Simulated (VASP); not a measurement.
# B17P16 (a cell with a defect) in VASP: notebook

Runs on B17P16 (a cell with a defect). Level: PBE. Tasks: single point.

Program: VASP 6.6.1. These are calculated values, not measurements. Logs are shortened: lines on timing, memory, paths and dates and some standing lists are left out, and cuts for length are marked.

## Step 1: The cell of the first run

The cell holds a defect, 33 atoms: a = 7.878 Å, b = 7.878 Å, c = 7.878 Å, α = 109.47°, β = 109.47°, γ = 109.47°.

## Step 2: Single point, PBE

Contents of INCAR:

```
  PREC = Accurate
  ENCUT = 520
  EDIFF = 1E-7
  ISMEAR = 0
  SIGMA = 0.02
  LREAL = Auto
  LASPH = T
  NELM = 100
  ALGO = Normal
  ISIF = 2
  LWAVE = F
  LCHARG = T
  GGA = PE
  LELF = T
  LVHAR = T
  NELECT = 130.0
  NBANDS = 88
```

Contents of KPOINTS:

```
Automatic mesh
0
Gamma
  2 2 2
  0.5 0.5 0.5
```

Contents of POSCAR:

```
B17P16
1.0
   -4.5481928018      4.5481928018     -4.5481928018
   -4.5481928018     -4.5481928018      4.5481928018
    4.5481928018      4.5481928018      4.5481928018
B P
17 16
Direct
    0.2505140063      0.2498005361      0.4970189476
   -0.0000041775      0.4940698642      0.4988284576
   -0.0000041775      0.2513128950      0.7494265632
    0.7550052625      0.7603274863      0.5043221781
    0.7494857075      0.4941472576      0.7494067751
    0.7476736691      0.2497357851     -0.0001513788
    0.4972435423     -0.0007175377      0.4988533026
    0.4959487423      0.7492409949      0.7493829194
    0.5027488059      0.5020343463      0.0016055828
    0.5040423966      0.2532880751      0.2534301095
    0.2449865361      0.0053187059      0.7493120122
    0.2505057612      0.7446574162     -0.0000828901
    0.2523182394      0.5020576522      0.2521711480
   -0.0000042874      0.0054469986     -0.0056056331
   -0.0000042874      0.7492308810      0.2452651083
    0.7494785618     -0.0007166583      0.2465015334
   -0.0000051669     -0.0838180167      0.7493895155
   -0.0000042874     -0.0013973682      0.2483203877
    0.7496581936      0.2472257771      0.2478422857
    0.7486110744      0.0046868066      0.4979410721
    0.5009977807      0.4995330231      0.2503225016
    0.4985003052      0.2472956950      0.4990615172
    0.4989935781     -0.0014678358      0.7493200373
    0.2512108764      0.7488298426      0.2508629361
    0.2503334950      0.4975632298      0.4981795185
    0.2513809440      0.2560713784      0.7493259737
    0.2579714738     -0.0050128702      0.0073570980
   -0.0000040675      0.7369829394      0.4913767066
   -0.0000040675      0.5000548787      0.7493843486
   -0.0000040675      0.2560979824      0.0008252728
    0.7420193354      0.7370107526      0.7493811605
    0.7487810320      0.4976145688     -0.0003521179
    0.5014920430      0.7487919155      0.0005579139
```

Potentials or basis: VASP PAW PBE potentials, release 64 (B, P).

Started as:

```
cat potpaw_PBE.64/B/POTCAR potpaw_PBE.64/P/POTCAR > POTCAR
mpirun -np 1 vasp_std > vasp.out
```

OUTCAR:

```text
PREC = Accurate
   ENCUT = 520
   EDIFF = 1E-7
   ISMEAR = 0
   LREAL = Auto
   LASPH = T
   NELM = 100
   ISIF = 2
   GGA = PE
   NELECT = 130.0

 ion  position               nearest neighbor table
   1  0.251  0.250  0.497-  25 1.95  22 1.95  26 1.97  18 1.97
   2  1.000  0.494  0.499-  28 1.93  29 1.96  19 1.96  25 1.96
   3  1.000  0.251  0.749-  29 1.96  30 1.97  20 1.97  26 1.97
   4  0.755  0.760  0.504-  17 1.82  20 1.96  21 2.02  28 2.03  31 2.03
   5  0.749  0.494  0.749-  31 1.93  29 1.96  32 1.96  22 1.96
   6  0.748  0.250  1.000-  32 1.95  19 1.96  30 1.97  23 1.97
   7  0.497  0.999  0.499-  22 1.95  24 1.96  20 1.97  23 1.97
   8  0.496  0.749  0.749-  23 1.96  33 1.97  25 1.97  31 1.97
   9  0.503  0.502  0.002-  33 1.95  32 1.96  26 1.97  21 1.97
  10  0.504  0.253  0.253-  21 1.96  22 1.97  19 1.97  27 1.97
  11  0.245  0.005  0.749-  17 1.82  26 1.96  23 2.02  28 2.03  27 2.03
  12  0.251  0.745  1.000-  27 1.93  29 1.96  24 1.96  33 1.96
  13  0.252  0.502  0.252-  24 1.95  25 1.96  30 1.97  21 1.97
  14  1.000  0.005  0.994-  17 1.82  30 1.96  18 2.02  27 2.03  31 2.03
  15  1.000  0.749  0.245-  18 1.96  32 1.97  24 1.97  28 1.97
  16  0.749  0.999  0.247-  19 1.95  33 1.95  20 1.97  18 1.97
  17  1.000  0.916  0.749-  14 1.82   4 1.82  11 1.82  31 2.05  27 2.05  28 2.05
  18  1.000  0.999  0.248-  15 1.96  16 1.97   1 1.97  14 2.02
  19  0.750  0.247  0.248-  16 1.95   6 1.96   2 1.96  10 1.97
  20  0.749  0.005  0.498-   4 1.96   3 1.97   7 1.97  16 1.97
  21  0.501  0.500  0.250-  10 1.96   9 1.97  13 1.97   4 2.02
  22  0.499  0.247  0.499-   7 1.95   1 1.95   5 1.96  10 1.97
  23  0.499  0.999  0.749-   8 1.96   7 1.97   6 1.97  11 2.02
  24  0.251  0.749  0.251-  13 1.95   7 1.96  12 1.96  15 1.97
  25  0.250  0.498  0.498-   1 1.95  13 1.96   2 1.96   8 1.97
  26  0.251  0.256  0.749-  11 1.96   3 1.97   9 1.97   1 1.97
  27  0.258  0.995  0.007-  12 1.93  10 1.97  14 2.03  11 2.03  17 2.05
  28  1.000  0.737  0.491-   2 1.93  15 1.97  11 2.03   4 2.03  17 2.05
  29  1.000  0.500  0.749-  12 1.96   5 1.96   2 1.96   3 1.96
  30  1.000  0.256  0.001-  14 1.96   3 1.97  13 1.97   6 1.97
  31  0.742  0.737  0.749-   5 1.93   8 1.97  14 2.03   4 2.03  17 2.05
  32  0.749  0.498  1.000-   6 1.95   9 1.96   5 1.96  15 1.97
  33  0.501  0.749  0.001-   9 1.95  16 1.95  12 1.96   8 1.97

  LATTYP: Found a body centered cubic cell.
 ALAT       =     9.0963856036

  Lattice vectors:

 A1 = (  -4.5481928018,   4.5481928018,  -4.5481928018)
 A2 = (  -4.5481928018,  -4.5481928018,   4.5481928018)
 A3 = (   4.5481928018,   4.5481928018,   4.5481928018)

Analysis of symmetry for initial positions (statically):
=====================================================================
 Subroutine PRICEL returns:
 Original cell was already a primitive cell.

 Routine SETGRP: Setting up the symmetry group for a
 body centered cubic supercell.

 Subroutine GETGRP returns: Found  2 space group operations
 (whereof  1 operations were pure point group operations)
 out of a pool of 48 trial point group operations.

The static configuration has the point symmetry C_1 .
 The point group associated with its full space group is C_1h.

Analysis of symmetry for dynamics (positions and initial velocities):
=====================================================================
 Subroutine PRICEL returns:
 Original cell was already a primitive cell.

 Routine SETGRP: Setting up the symmetry group for a
 body centered cubic supercell.

 Subroutine GETGRP returns: Found  2 space group operations
 (whereof  1 operations were pure point group operations)
 out of a pool of 48 trial point group operations.

The dynamic configuration has the point symmetry C_1 .
 The point group associated with its full space group is C_1h.

 Subroutine INISYM returns: Found  2 space group operations
 (whereof  1 operations are pure point group operations),
 and found     1 'primitive' translations

----------------------------------------------------------------------------------------

                                     Primitive cell

  volume of cell :     376.3367

  direct lattice vectors                    reciprocal lattice vectors
    -4.548192802  4.548192802 -4.548192802    -0.109933774  0.109933774  0.000000000
    -4.548192802 -4.548192802  4.548192802    -0.109933774  0.000000000  0.109933774
     4.548192802  4.548192802  4.548192802     0.000000000  0.109933774  0.109933774

  length of vectors
     7.877701015  7.877701015  7.877701015     0.155469834  0.155469834  0.155469834

  position of ions in fractional coordinates (direct lattice)
     0.250514006  0.249800536  0.497018948
     0.999995822  0.494069864  0.498828458
     0.999995822  0.251312895  0.749426563
     0.755005262  0.760327486  0.504322178
     0.749485707  0.494147258  0.749406775
     0.747673669  0.249735785  0.999848621
[... 25 lines left out ...]
     0.748781032  0.497614569  0.999647882
     0.501492043  0.748791916  0.000557914

  ion indices of the primitive-cell ions
   primitive index   ion index
                 1           1
                 2           2
                 3           3
                 4           4
                 5           5
                 6           6
[... 25 lines left out ...]
                32          32
                33          33

----------------------------------------------------------------------------------------

 KPOINTS: Automatic mesh

Automatic generation of k-mesh.
 Grid dimensions read from file:
 generate k-points for:    2    2    2

 Generating k-lattice:

  Cartesian coordinates                     Fractional coordinates (reciprocal lattice)
    -0.054966887  0.054966887  0.000000000     0.500000000  0.000000000  0.000000000
    -0.054966887  0.000000000  0.054966887     0.000000000  0.500000000  0.000000000
     0.000000000  0.054966887  0.054966887     0.000000000  0.000000000  0.500000000

  Length of vectors
     0.077734917  0.077734917  0.077734917

  Shift w.r.t. Gamma in fractional coordinates (k-lattice)
     0.500000000  0.500000000  0.500000000

 Subroutine IBZKPT returns following result:
 ===========================================

 Found      3 irreducible k-points:

 Following reciprocal coordinates:
            Coordinates               Weight
  0.250000  0.250000  0.250000      2.000000
 -0.250000  0.250000  0.250000      2.000000
  0.250000 -0.250000  0.250000      4.000000
   k-points           NKPTS =      3   k-points in BZ     NKDIM =      3   number of bands    NBANDS=     88
   number of dos      NEDOS =    301   number of ions     NIONS =     33
   total plane-waves  NPLWV = 216000
   dimension x,y,z NGX =    60 NGY =   60 NGZ =   60
   dimension x,y,z NGXF=   120 NGYF=  120 NGZF=  120
   ions per type =              17  16
   NGX,Y,Z   is equivalent  to a cutoff of  12.66, 12.66, 12.66 a.u.
   NGXF,Y,Z  is equivalent  to a cutoff of  25.32, 25.32, 25.32 a.u.
 SYSTEM =  unknown system
   PREC   = accura    normal or accurate (medium, high low for compatibility)
   ISTART =      0    job   : 0-new  1-cont  2-samecut
   ICHARG =      2    charge: 1-file 2-atom 10-const
   ISPIN  =      1    spin polarized calculation?
   LNONCOLLINEAR =      F non collinear calculations
   LSORBIT =      F    spin-orbit coupling
   LASPH  =      T    aspherical Exc in radial PAW
   ENCUT  =  520.0 eV  38.22 Ry    6.18 a.u.  14.65 14.65 14.65*2*pi/ulx,y,z
   NELM   =    100;   NELMIN=  2; NELMDL= -5     # of ELM steps
   EDIFF  = 0.1E-06   stopping-criterion for ELM
   LREAL  =      T    real-space projection
   EDIFFG = 0.1E-05   stopping-criterion for IOM
   NSW    =      0    number of steps for IOM
   IBRION =     -1    ionic relax: 0-MD 1-quasi-New 2-CG
   NFREE  =      0    steps in history (QN), initial steepest desc. (CG)
   ISIF   =      2    stress and relaxation
   ISYM   =      2    0-nonsym 1-usesym 2-fastsym
   POTIM  = 0.5000    time-step for ionic-motion
   TEBEG  =    0.0;   TEEND  =   0.0 temperature during run
   PSTRESS=    0.0 pullay stress
   NELECT =     130.0000    total number of electrons
   NUPDOWN=      -1.0000    fix difference up-down
   EMIN   =  10.00;   EMAX   =-10.00  energy-range for DOS
   EFERMI =   0.00;   METHOD = LEGACY
   ISMEAR =     0;   SIGMA  =   0.02  broadening in eV -4-tet -1-fermi 0-gaus
   EFERMI_NEDOS =   21; number of points for ismear=-14 and -15
   IALGO  =     38    algorithm
   IMIX   =      4    mixing-type and parameters
     AMIX     =   0.40;   BMIX     =  1.00
     AMIX_MAG =   1.60;   BMIX_MAG =  1.00
  volume/ion in A,a.u.               =      11.40        76.96
  Fermi-wavevector in a.u.,A,eV,Ry     =   1.148675  2.170681 17.952258  1.319454
  Thomas-Fermi vector in A             =   2.285349
   LORBIT       =      0    0 simple, 1 ext, 2 COOP (PROOUT), +10 PAW based schemes
   GGA     = PE    functional components
   LHFCALC =     F    Hartree Fock is set to
   AEXX    =    0.0000 exact exchange contribution
   IVDW    =     0    specifies the selected vdW correction
   LEPSILON=     F    determine dielectric tensor
   LRPA    =     F    only Hartree local field effects (RPA)
 non-spin polarized calculation
 Gauss-broadening in eV      SIGMA  =   0.02
  energy-cutoff  :      520.00
  volume of cell :      376.34
 maximum number of plane-waves:     10168
 NGX is ok and might be reduce to    60

 number of electron     130.0000005 magnetization

 Free energy of the ion-electron system (eV)
  ---------------------------------------------------
  ext. energy  EPLUGINS =         0.00000000
  ---------------------------------------------------
  free energy    TOTEN  =      -215.91031036 eV

  energy without entropy =     -215.91031036  energy(sigma->0) =     -215.91031036

 E-fermi :   8.0891     XC(G=0): -10.9603

 val. band max:        7.9657069848   @ k =   0.2500  -0.2500   0.2500
 cond. band min:       8.5136663101   @ k =   0.2500   0.2500   0.2500
 fundamental gap:      0.5479593253
 Fermi energy:         8.0890633621

 k-point     1 :       0.2500    0.2500    0.2500
  band No.  band energies     occupation
      1      -7.7887      2.00000
      2      -6.8747      2.00000
      3      -6.8747      2.00000
      4      -6.7506      2.00000
      5      -4.9351      2.00000
      6      -4.9084      2.00000
[... 69 lines left out ...]
     76      10.0905      0.00000
     77      11.0533      0.00000

 k-point     2 :      -0.2500    0.2500    0.2500
  band No.  band energies     occupation
      1      -7.9847      2.00000
      2      -6.8220      2.00000
      3      -6.2967      2.00000
      4      -6.1104      2.00000
      5      -6.0223      2.00000
      6      -5.2964      2.00000
[... 69 lines left out ...]
     76      11.0141      0.00000
     77      11.1576      0.00000

 k-point     3 :       0.2500   -0.2500    0.2500
  band No.  band energies     occupation
      1      -7.9847      2.00000
      2      -6.8219      2.00000
      3      -6.2965      2.00000
      4      -6.1105      2.00000
      5      -6.0227      2.00000
      6      -5.2962      2.00000
[... 69 lines left out ...]
     76      11.0145      0.00000
     77      11.1584      0.00000
 [bands above 77 left out]

------------------------ aborting loop because EDIFF is reached ----------------------------------------

  FORCE on cell =-STRESS in cart. coord.  units (eV):
  Direction    XX          YY          ZZ          XY          YZ          ZX
  --------------------------------------------------------------------------------------
  -------------------------------------------------------------------------------------
  Total       -7.6020973     -7.6020973     -7.5958965      5.5217329     -5.5232786     -5.5232784
  in kB      -32.3643892    -32.3643892    -32.3379904     23.5076592    -23.5142395    -23.5142388
  external PRESSURE =     -32.3555896 kB  Pullay stress =       0.0000000 kB

 VOLUME and BASIS-vectors are now :
 -----------------------------------------------------------------------------
  energy-cutoff  :      520.00
  volume of cell :      376.34
      direct lattice vectors                 reciprocal lattice vectors
    -4.548192802  4.548192802 -4.548192802    -0.109933774  0.109933774  0.000000000
    -4.548192802 -4.548192802  4.548192802    -0.109933774  0.000000000  0.109933774
     4.548192802  4.548192802  4.548192802     0.000000000  0.109933774  0.109933774

 POSITION                                       TOTAL-FORCE (eV/Angst)
 -----------------------------------------------------------------------------------
     -0.01499      2.26378      2.25729        -0.009533     -0.014767      0.018809
     -4.52653      4.56982     -0.03228         0.000677      0.000677      0.003002
     -2.28266      6.81369      0.00338        -0.036034     -0.036034      0.029770
     -4.59827      2.26955      2.31796        -0.055131     -0.079321      0.059728
     -2.24784      4.56977      2.24712        -0.002051     -0.002198     -0.005383
      0.01109      6.81222      2.28279        -0.020998     -0.022259      0.022521
[... 25 lines left out ...]
     -1.12226      5.68894      3.40424         0.013572      0.004476      0.020523
     -5.68400     -1.12223      1.12730        -0.020967      0.007167      0.001357
 -----------------------------------------------------------------------------------
    total drift:                               -0.034139      0.039397     -0.009030

  FREE ENERGIE OF THE ION-ELECTRON SYSTEM (eV)
  ---------------------------------------------------
  free  energy   TOTEN  =      -215.9103103583 eV

  energy  without entropy=     -215.9103103583  energy(sigma->0) =     -215.91031036
```

Run time: 1.8 min. Hardware: 1 thread of Intel Xeon 6975P-C (Granite Rapids), shared host; peak memory 0.5 GiB.

What came out:

```
Free energy   : -215.9103 eV
Largest force : 0.860 eV/Å
```

Forces on the atoms (eV/Å):
```
B   -0.010 -0.015  0.019
B    0.001  0.001  0.003
B   -0.036 -0.036  0.030
B   -0.055 -0.079  0.060
B   -0.002 -0.002 -0.005
B   -0.021 -0.022  0.023
B   -0.016 -0.019  0.022
B   -0.040 -0.006  0.002
B   -0.019 -0.016  0.022
B   -0.006 -0.040  0.002
B   -0.079 -0.055  0.060
B   -0.002 -0.002 -0.005
B   -0.022 -0.021  0.023
B   -0.053 -0.053  0.070
B   -0.005 -0.005  0.046
B   -0.015 -0.010  0.019
B    0.497  0.497 -0.495
P   -0.028 -0.028 -0.022
P   -0.007 -0.028 -0.002
P   -0.029 -0.002  0.028
P   -0.033  0.024  0.032
P    0.007 -0.021  0.001
P    0.024 -0.033  0.032
P    0.004  0.014  0.021
P   -0.028 -0.007 -0.002
P   -0.002 -0.029  0.028
P    0.059 -0.092 -0.061
P    0.058  0.058  0.085
P   -0.007 -0.007  0.001
P   -0.036 -0.036  0.006
P   -0.092  0.059 -0.061
P    0.014  0.004  0.021
P   -0.021  0.007  0.001
```

Levels at points of the mesh, in eV from the Fermi level:
```tsv
k point	band 63	band 64	band 65	band 66	band 67	band 68
(0.25, 0.25, 0.25)	-1.66	-1.64	-0.32	0.42	1.25	1.25
```

Caveat: the cell carries a net charge on a neutralising background, which shifts energy and pressure; the cell is charged against a uniform background, so pressure and absolute levels hang on convention.

## Step 3: Single point, PBE

Contents of INCAR:

```
SYSTEM = B17P16
ALGO = Normal
EDIFF = 1E-7
ENCUT = 520
GGA = PE
ISIF = 2
ISMEAR = 0
LASPH = .TRUE.
LCHARG = .FALSE.
LREAL = Auto
LWAVE = .FALSE.
NBANDS = 88
NELECT = 130.0
NELM = 100
PREC = Accurate
SIGMA = 0.02
```

KPOINTS is that of step 2.

Contents of POSCAR:

```
B17P16
1.0
   -4.5481928018      4.5481928018     -4.5481928018
   -4.5481928018     -4.5481928018      4.5481928018
    4.5481928018      4.5481928018      4.5481928018
B P
17 16
Direct
    0.2502834751      0.2502032235      0.4976994377
   -0.0000339695      0.4921749357      0.4981919410
   -0.0000028583      0.2531485692      0.7499971194
    0.7545605803      0.7619723154      0.5045643622
    0.7481799142      0.4921728470      0.7499643592
    0.7477175327      0.2502208129      0.0002948424
    0.4974516470     -0.0001142212      0.4997830125
    0.4969147304      0.7508074413      0.7500130598
    0.5025529039      0.5024425304      0.0022571602
    0.5030338642      0.2538584115      0.2530457811
    0.2453997772      0.0074631841      0.7499096122
    0.2518851003      0.7440409076      0.0018782185
    0.2522617334      0.5024447291      0.2525564658
   -0.0000736556      0.0074634039     -0.0046930728
    0.0000028583      0.7508102996      0.2469035612
    0.7498035261     -0.0001162000      0.2474408076
   -0.0000644212     -0.1163917237      0.7499376453
    0.0000614530     -0.0004427033      0.2477557679
    0.7488291830      0.2468001136      0.2475183109
    0.7497543857      0.0059776490      0.4997422271
    0.5022083714      0.5016997079      0.2522092950
    0.4975272814      0.2468091281      0.4988483556
    0.4977855158     -0.0004491894      0.7500560439
    0.2513632447      0.7493223459      0.2524994102
    0.2511329334      0.4980009860      0.4986693834
    0.2502442288      0.2562536486      0.7499356665
    0.2557618049     -0.0082032582      0.0057431602
    0.0000198980      0.7360294838      0.4941332960
    0.0000256146      0.5004107344      0.7500255923
   -0.0000563960      0.2562781638      0.0002579046
    0.7441069778      0.7359924361      0.7500063539
    0.7486522996      0.4980013158      0.0011103311
    0.5025051926      0.7493108029      0.0013617497
```

Potentials or basis: VASP PAW PBE potentials, release 64 (B, P).

Started as:

```
cat potpaw_PBE.64/B/POTCAR potpaw_PBE.64/P/POTCAR > POTCAR
mpirun -np 1 vasp_std > vasp.out
```

Run time: 2.5 min. Hardware: 1 thread of Intel Xeon 6975P-C (Granite Rapids), shared host; peak memory 0.49 GiB.

It converged, with:

| Property | Result |
| --- | --- |
| Free energy | -216.0839 eV |
| Largest force | 0.035 eV/Å |

Forces on the atoms (eV/Å):
```
B    0.000  0.006  0.002
B   -0.004 -0.001 -0.008
B    0.006  0.006 -0.006
B    0.002  0.005 -0.001
B    0.007  0.001  0.003
B   -0.001  0.005 -0.001
B   -0.008  0.000 -0.008
B    0.005  0.003 -0.002
B    0.004 -0.003 -0.004
B    0.007  0.006 -0.008
B    0.012  0.008 -0.002
B    0.002  0.001 -0.002
B    0.003 -0.003 -0.003
B    0.007  0.010 -0.007
B    0.002  0.003 -0.005
B    0.008 -0.002  0.009
B    0.005  0.010 -0.004
P   -0.007 -0.012 -0.003
P   -0.001  0.002  0.003
P    0.007 -0.012 -0.006
P   -0.012 -0.003  0.011
P   -0.002  0.000 -0.001
P    0.000 -0.011  0.007
P    0.003 -0.003 -0.001
P    0.004  0.001  0.002
P   -0.009  0.008 -0.001
P   -0.002 -0.029  0.001
P    0.005  0.001  0.029
P   -0.007 -0.006  0.007
P    0.000  0.007  0.007
P   -0.035  0.000 -0.004
P   -0.002  0.005 -0.003
P    0.000 -0.003 -0.002
```

Levels at points of the mesh, in eV from the Fermi level:
| k point | band 62 | band 63 | band 64 | band 65 | band 66 | band 67 | band 68 | band 69 |
| --- | --- | --- | --- | --- | --- | --- | --- | --- |
| (0.25, 0.25, 0.25) | -1.47 | -1.47 | -1.44 | -0.32 | 0.69 | 1.53 | 1.53 | 2.00 |

Caveat: the cell carries a net charge on a neutralising background, which shifts energy and pressure; the cell is charged against a uniform background, so pressure and absolute levels hang on convention.
